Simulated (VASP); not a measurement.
A run of VASP 6.6.1 is set up as follows.

The input INCAR:

```
ALGO = Normal ; EDIFF = 1E-6
ENCUT = 500 ; GGA = RP
GGA_COMPAT = False ; ISIF = 2
ISMEAR = -1 ; LASPH = True
LCHARG = False ; LREAL = False
LWAVE = False ; NBANDS = 16
NELM = 120 ; PREC = Accurate
SIGMA = 0.05
```

The input KPOINTS:

```
k-points
0
Gamma
  8 8 8
```

File POSCAR:

```
AgBr
1.0
    0.0000000000      2.8701500000      2.8701500000
    2.8701500000      0.0000000000      2.8701500000
    2.8701500000      2.8701500000      0.0000000000
Ag Br
1 1
Direct
    0.0000000000      0.0000000000      0.0000000000
    0.5000000000      0.5000000000      0.5000000000
```

Potentials or basis: VASP PAW PBE potentials, release 64 (Ag, Br).

Launch:

```bash
$ cat potpaw_PBE.64/Ag/POTCAR potpaw_PBE.64/Br/POTCAR > POTCAR
$ mpirun -np 1 vasp_std > vasp.out
```

Q: Predict the pressure.

A: 5.1 GPa.

Q: Estimate the band gap on the k mesh.

A: 0.84 eV (least direct gap 2.78 eV).

Caveat: the cell stands under pressure; the PAW data sets were made with another functional, which shifts forces and pressure a little. A k mesh can miss the band edges.

The RPBE single point behind this (2 atoms in its input) took 37 s (wall time) on one MPI rank of Intel Xeon 8259CL. The host was shared with other jobs.
